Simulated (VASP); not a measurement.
# Ta (Fm-3m) in VASP: a series of runs

Ta is run at these levels: r2SCAN; tasks: single point, relaxation of cell and atoms.

All numbers are computed with VASP 6.6.1; they aren't measurements. Logs are shortened: lines on timing, memory, paths and dates and some standing lists are left out, and cuts for length are marked.

### Step 1. The cell of the first run

The structure is cubic, space group Fm-3m (No. 225). Conventional cell: a = 4.208 Å, b = 4.208 Å, c = 4.208 Å, α = 90.00°, β = 90.00°, γ = 90.00°. Ta (site symmetry m-3m) has 12 Ta at 2.98 Å within 3.9 Å.

This isn't the form of Ta at room conditions, which is bcc.

### Step 2. Single point, r2SCAN

Input file POSCAR:

```
Ta
1.0
    0.0000000000      2.1039695532      2.1039695532
    2.1039695532      0.0000000000      2.1039695532
    2.1039695532      2.1039695532      0.0000000000
Ta
1
Direct
    0.0000000000      0.0000000000      0.0000000000
```

Input file INCAR.step1:

```
  PREC = Accurate
  ENCUT = 520
  ISMEAR = 0
  SIGMA = 0.1
  LREAL = False
  LASPH = True
  NELM = 100
  NBANDS = 12
  GGA = PE
  ALGO = Normal
  EDIFF = 1E-4
  LWAVE = True
  LCHARG = False
```

Input file INCAR.step2:

```
  PREC = Accurate
  ENCUT = 520
  EDIFF = 1E-6
  ISMEAR = 0
  SIGMA = 0.1
  LREAL = False
  LASPH = True
  NELM = 100
  ALGO = Normal
  ISIF = 2
  LWAVE = False
  LCHARG = True
  METAGGA = R2SCAN
  LMIXTAU = True
  LELF = True
  LVHAR = True
  NBANDS = 12
  ISTART = 1
```

Input file KPOINTS:

```
Automatic mesh
0
Gamma
  18 18 18
```

Potentials or basis: VASP PAW PBE potentials, release 64 (Ta_pv).

The run is started by

```bash
$ cat potpaw_PBE.64/Ta_pv/POTCAR > POTCAR
$ cp INCAR.step1 INCAR
$ mpirun -np 1 vasp_std > vasp.out
$ cp INCAR.step2 INCAR
$ mpirun -np 1 vasp_std > vasp.out
```

OUTCAR:

```text
PREC = Accurate
   ENCUT = 520
   EDIFF = 1E-6
   ISMEAR = 0
   LREAL = False
   LASPH = True
   NELM = 100
   ISIF = 2
   METAGGA = R2SCAN
   ISTART = 1

 ion  position               nearest neighbor table
   1  0.000  0.000  0.000-

  LATTYP: Found a face centered cubic cell.
 ALAT       =     4.2079391064

  Lattice vectors:

 A1 = (   0.0000000000,   2.1039695532,   2.1039695532)
 A2 = (   2.1039695532,   0.0000000000,   2.1039695532)
 A3 = (   2.1039695532,   2.1039695532,   0.0000000000)

Analysis of symmetry for initial positions (statically):
=====================================================================
 Subroutine PRICEL returns:
 Original cell was already a primitive cell.

 Routine SETGRP: Setting up the symmetry group for a
 face centered cubic supercell.

 Subroutine GETGRP returns: Found 48 space group operations
 (whereof 48 operations were pure point group operations)
 out of a pool of 48 trial point group operations.

The static configuration has the point symmetry O_h .

Analysis of symmetry for dynamics (positions and initial velocities):
=====================================================================
 Subroutine PRICEL returns:
 Original cell was already a primitive cell.

 Routine SETGRP: Setting up the symmetry group for a
 face centered cubic supercell.

 Subroutine GETGRP returns: Found 48 space group operations
 (whereof 48 operations were pure point group operations)
 out of a pool of 48 trial point group operations.

The dynamic configuration has the point symmetry O_h .

 Subroutine INISYM returns: Found 48 space group operations
 (whereof 48 operations are pure point group operations),
 and found     1 'primitive' translations

----------------------------------------------------------------------------------------

                                     Primitive cell

  volume of cell :      18.6272

  direct lattice vectors                    reciprocal lattice vectors
     0.000000000  2.103969553  2.103969553    -0.237646025  0.237646025  0.237646025
     2.103969553  0.000000000  2.103969553     0.237646025 -0.237646025  0.237646025
     2.103969553  2.103969553  0.000000000     0.237646025  0.237646025 -0.237646025

  length of vectors
     2.975462277  2.975462277  2.975462277     0.411614989  0.411614989  0.411614989

  position of ions in fractional coordinates (direct lattice)
     0.000000000  0.000000000  0.000000000

  ion indices of the primitive-cell ions
   primitive index   ion index
                 1           1

----------------------------------------------------------------------------------------

 KPOINTS: Automatic mesh

Automatic generation of k-mesh.
 Grid dimensions read from file:
 generate k-points for:   18   18   18

 Generating k-lattice:

  Cartesian coordinates                     Fractional coordinates (reciprocal lattice)
    -0.013202557  0.013202557  0.013202557     0.055555556  0.000000000  0.000000000
     0.013202557 -0.013202557  0.013202557     0.000000000  0.055555556  0.000000000
     0.013202557  0.013202557 -0.013202557     0.000000000  0.000000000  0.055555556

  Length of vectors
     0.022867499  0.022867499  0.022867499

  Shift w.r.t. Gamma in fractional coordinates (k-lattice)
     0.000000000  0.000000000  0.000000000

 Subroutine IBZKPT returns following result:
 ===========================================

 Found    195 irreducible k-points:

 Following reciprocal coordinates:
            Coordinates               Weight
  0.000000  0.000000  0.000000      1.000000
  0.055556  0.000000  0.000000      8.000000
  0.111111  0.000000  0.000000      8.000000
  0.166667  0.000000  0.000000      8.000000
  0.222222  0.000000  0.000000      8.000000
  0.277778  0.000000  0.000000      8.000000
[... 16 lines left out ...]
 -0.277778  0.055556  0.000000     24.000000
 -0.222222  0.055556  0.000000     24.000000
 [... further k-points ...]
   k-points           NKPTS =    195   k-points in BZ     NKDIM =    195   number of bands    NBANDS=     12
   number of dos      NEDOS =    301   number of ions     NIONS =      1
   total plane-waves  NPLWV =  13824
   dimension x,y,z NGX =    24 NGY =   24 NGZ =   24
   dimension x,y,z NGXF=    48 NGYF=   48 NGZF=   48
   ions per type =               1
   NGX,Y,Z   is equivalent  to a cutoff of  13.41, 13.41, 13.41 a.u.
   NGXF,Y,Z  is equivalent  to a cutoff of  26.82, 26.82, 26.82 a.u.
 SYSTEM =  unknown system
   PREC   = accura    normal or accurate (medium, high low for compatibility)
   ISTART =      1    job   : 0-new  1-cont  2-samecut
   ICHARG =      0    charge: 1-file 2-atom 10-const
   ISPIN  =      1    spin polarized calculation?
   LNONCOLLINEAR =      F non collinear calculations
   LSORBIT =      F    spin-orbit coupling
   LASPH  =      T    aspherical Exc in radial PAW
   ENCUT  =  520.0 eV  38.22 Ry    6.18 a.u.   5.53  5.53  5.53*2*pi/ulx,y,z
   NELM   =    100;   NELMIN=  2; NELMDL=  0     # of ELM steps
   EDIFF  = 0.1E-05   stopping-criterion for ELM
   LREAL  =      F    real-space projection
   EDIFFG = 0.1E-04   stopping-criterion for IOM
   NSW    =      0    number of steps for IOM
   IBRION =     -1    ionic relax: 0-MD 1-quasi-New 2-CG
   NFREE  =      0    steps in history (QN), initial steepest desc. (CG)
   ISIF   =      2    stress and relaxation
   ISYM   =      2    0-nonsym 1-usesym 2-fastsym
   POTIM  = 0.5000    time-step for ionic-motion
   TEBEG  =    0.0;   TEEND  =   0.0 temperature during run
   PSTRESS=    0.0 pullay stress
   NELECT =      11.0000    total number of electrons
   NUPDOWN=      -1.0000    fix difference up-down
   EMIN   =  10.00;   EMAX   =-10.00  energy-range for DOS
   EFERMI =   0.00;   METHOD = LEGACY
   ISMEAR =     0;   SIGMA  =   0.10  broadening in eV -4-tet -1-fermi 0-gaus
   EFERMI_NEDOS =   21; number of points for ismear=-14 and -15
   IALGO  =     38    algorithm
   IMIX   =      4    mixing-type and parameters
     AMIX     =   0.40;   BMIX     =  1.00
     AMIX_MAG =   1.60;   BMIX_MAG =  1.00
  volume/ion in A,a.u.               =      18.63       125.70
  Fermi-wavevector in a.u.,A,eV,Ry     =   1.373482  2.595504 25.666745  1.886453
  Thomas-Fermi vector in A             =   2.498995
   LORBIT       =      0    0 simple, 1 ext, 2 COOP (PROOUT), +10 PAW based schemes
   METAGGA = R2SCAN    functional components
   LHFCALC =     F    Hartree Fock is set to
   AEXX    =    0.0000 exact exchange contribution
   IVDW    =     0    specifies the selected vdW correction
   LEPSILON=     F    determine dielectric tensor
   LRPA    =     F    only Hartree local field effects (RPA)
 non-spin polarized calculation
 Gauss-broadening in eV      SIGMA  =   0.10
  energy-cutoff  :      520.00
  volume of cell :       18.63
 maximum number of plane-waves:       531
 NGX is ok and might be reduce to    24

 number of electron      11.0000001 magnetization

 Free energy of the ion-electron system (eV)
  ---------------------------------------------------
  ext. energy  EPLUGINS =         0.00000000
  ---------------------------------------------------
  free energy    TOTEN  =       -48.34213304 eV

  energy without entropy =      -48.33669870  energy(sigma->0) =      -48.33941587

 E-fermi :   5.4707     XC(G=0): -13.5719

 val. band max:        5.4620173878   @ k =  -0.4444   0.0556   0.0000
 cond. band min:       5.4917056726   @ k =  -0.4444   0.3333   0.0556
 fundamental gap:      0.0296882848
 Fermi energy:         5.4707190207

 k-point     1 :       0.0000    0.0000    0.0000
  band No.  band energies     occupation
      1     -29.3266      2.00000
      2     -29.3266      2.00000
      3     -29.3266      2.00000
      4      -3.1380      2.00000
      5       5.9712      0.00000
      6       5.9712      0.00000
      7       5.9712      0.00000
      8       9.2574      0.00000
      9       9.2574      0.00000
     10      16.9235      0.00000
     11      18.5048      0.00000
     12      23.8298      0.00000

 k-point     2 :       0.0556    0.0000    0.0000
  band No.  band energies     occupation
      1     -29.3622      2.00000
      2     -29.3310      2.00000
      3     -29.3310      2.00000
      4      -3.0070      2.00000
      5       5.8515      0.00000
      6       6.0337      0.00000
      7       6.0337      0.00000
      8       9.1943      0.00000
      9       9.1943      0.00000
     10      16.9235      0.00000
     11      18.7841      0.00000
     12      23.0954      0.00000

 k-point     3 :       0.1111    0.0000    0.0000
  band No.  band energies     occupation
      1     -29.4639      2.00000
      2     -29.3438      2.00000
      3     -29.3438      2.00000
      4      -2.6267      2.00000
      5       5.5397      0.32920
      6       6.1979      0.00000
      7       6.1980      0.00000
      8       9.0492      0.00000
      9       9.0492      0.00000
     10      16.9233      0.00000
     11      19.5289      0.00000
     12      21.8411      0.00000
[... 286 lines left out ...]
 k-point    23 :      -0.2778    0.0556    0.0000
  band No.  band energies     occupation
      1     -30.0491      2.00000
      2     -29.4580      2.00000
      3     -29.4094      2.00000
      4      -0.2377      2.00000
      5       4.5797      2.00000
      6       6.1977      0.00000
      7       6.3968      0.00000
      8       9.2169      0.00000
      9      10.2797      0.00000
     10      16.9195      0.00000
     11      18.1297      0.00000
     12      22.0724      0.00000

 k-point    24 :      -0.2222    0.0556    0.0000
  band No.  band energies     occupation
      1     -29.8672      2.00000
      2     -29.4320      2.00000
      3     -29.3837      2.00000
      4      -0.9542      2.00000
      5       4.6480      2.00000
      6       6.3774      0.00000
      7       6.5551      0.00000
      8       8.6857      0.00000
      9       9.7088      0.00000
     10      16.9219      0.00000
     11      19.0180      0.00000
     12      22.4602      0.00000

 [... further k-points ...]

------------------------ aborting loop because EDIFF is reached ----------------------------------------

  FORCE on cell =-STRESS in cart. coord.  units (eV):
  Direction    XX          YY          ZZ          XY          YZ          ZX
  --------------------------------------------------------------------------------------
  -------------------------------------------------------------------------------------
  Total        0.0576267      0.0576267      0.0576267      0.0000000      0.0000000     -0.0000000
  in kB        4.9566242      4.9566242      4.9566242      0.0000000      0.0000000     -0.0000000
  external PRESSURE =       4.9566242 kB  Pullay stress =       0.0000000 kB

 VOLUME and BASIS-vectors are now :
 -----------------------------------------------------------------------------
  energy-cutoff  :      520.00
  volume of cell :       18.63
      direct lattice vectors                 reciprocal lattice vectors
     0.000000000  2.103969553  2.103969553    -0.237646025  0.237646025  0.237646025
     2.103969553  0.000000000  2.103969553     0.237646025 -0.237646025  0.237646025
     2.103969553  2.103969553  0.000000000     0.237646025  0.237646025 -0.237646025

 POSITION                                       TOTAL-FORCE (eV/Angst)
 -----------------------------------------------------------------------------------
      0.00000      0.00000      0.00000        -0.000000      0.000000     -0.000000
 -----------------------------------------------------------------------------------
    total drift:                               -0.000000      0.000000      0.000000

  FREE ENERGIE OF THE ION-ELECTRON SYSTEM (eV)
  ---------------------------------------------------
  free  energy   TOTEN  =       -48.3421330351 eV

  energy  without entropy=      -48.3366987046  energy(sigma->0) =      -48.33941587
```

Wall time 86 s (1 thread of AMD EPYC 9R45 (Zen 5), shared host); peak memory 0.15 GiB.

Results:

```yaml
Free_energy: -48.3421 eV
Pressure: 0.5 GPa
Band_gap_on_the_k_mesh: zero (an odd number of electrons rules out a gap without spin polarisation)
```

Caveat: the PAW data sets were made with another functional, which shifts forces and pressure a little; spin-orbit coupling is left out, which moves the levels of the heavy elements.

### Step 3. Relaxation of cell and atoms, r2SCAN

This run uses another cell than the first one, of 18.15 Å³/atom.

Input file POSCAR:

```
Ta
1.0
    0.0000000000      2.0859058039      2.0859058039
    2.0859058039      0.0000000000      2.0859058039
    2.0859058039      2.0859058039      0.0000000000
Ta
1
Direct
    0.0000000000      0.0000000000      0.0000000000
```

Input file INCAR.step1:

```
ALGO = Normal
EDIFF = 1E-4
ENCUT = 600
GGA = PE
ISMEAR = 0
LASPH = True
LCHARG = False
LREAL = False
LWAVE = True
NELM = 100
PREC = Accurate
SIGMA = 0.1
```

Input file INCAR.step2:

```
ALGO = Normal
EDIFF = 1E-6
EDIFFG = -0.005
ENCUT = 600
IBRION = 2
ISIF = 3
ISMEAR = 0
ISTART = 1
LASPH = True
LCHARG = False
LMIXTAU = True
LREAL = False
LWAVE = False
METAGGA = R2SCAN
NELM = 100
NSW = 100
PREC = Accurate
SIGMA = 0.1
```

Input file KPOINTS:

```
k-points
0
Gamma
  18 18 18
```

Potentials or basis: VASP PAW PBE potentials, release 64 (Ta_pv).

The run is started by

```bash
$ cat potpaw_PBE.64/Ta_pv/POTCAR > POTCAR
$ cp INCAR.step1 INCAR
$ mpirun -np 1 vasp_std > vasp.out
$ cp INCAR.step2 INCAR
$ mpirun -np 1 vasp_std > vasp.out
```

It took 6.7 min on 1 thread of AMD EPYC 9R45 (Zen 5), shared host; peak memory 0.16 GiB.

It converged, with:

```yaml
Free_energy: -48.3424 eV
Relaxed_volume: 18.67 Å³/atom
Relaxed_cell: a = 2.978 Å, b = 2.978 Å, c = 2.978 Å, α = 60.00°, β = 60.00°, γ = 60.00°
Space_group_after_relaxing_to_0.1_Å: Fm-3m (No. 225)
Energy_gained_by_relaxing: 9.4 meV/atom
Ionic_steps: 13
Pressure_after_relaxing: 0.0 GPa
Band_gap_on_the_k_mesh: zero (an odd number of electrons rules out a gap without spin polarisation)
```

The path:
```
step  energy change (eV)  largest force (eV/Å)  pressure (GPa)  volume (Å³)
   1              0.0000                0.0000            5.94        18.15
   2              0.0418                0.0000          -11.90        19.98
   3             -0.0094                0.0000           -0.15        18.68
   4             -0.0094                0.0000           -0.07        18.67
   5             -0.0094                0.0000            0.14        18.66
   6             -0.0094                0.0000            0.16        18.66
   7             -0.0094                0.0000            0.09        18.66
   8             -0.0094                0.0000            0.10        18.66
   9             -0.0094                0.0000            0.10        18.66
  10             -0.0094                0.0000            0.10        18.66
  11             -0.0094                0.0000            0.10        18.66
  12             -0.0094                0.0000            0.11        18.67
  13             -0.0094                0.0000            0.03        18.67
```

Final structure:
```
Ta
1.0
     0.00000    2.10552    2.10552
     2.10552    0.00000    2.10552
     2.10552    2.10552    0.00000
Ta
1
Direct
  0.00000 0.00000 0.00000
```

Levels at points of the mesh, in eV from the Fermi level:
```
           k point  band 3  band 4  band 5  band 6  band 7  band 8
(0.00, 0.00, 0.00)  -34.81   -8.60    0.50    0.50    0.50    3.78
(0.50, 0.00, 0.00)  -34.95   -4.87    0.33    0.33    0.50    6.10
(0.50, 0.50, 0.00)  -35.19   -4.59   -3.55    2.87    6.17    6.74
```

Caveat: the PAW data sets were made with another functional, which shifts forces and pressure a little; spin-orbit coupling is left out, which moves the levels of the heavy elements.

The gap in the log of VASP goes by the Fermi energy; the results here count the filled bands.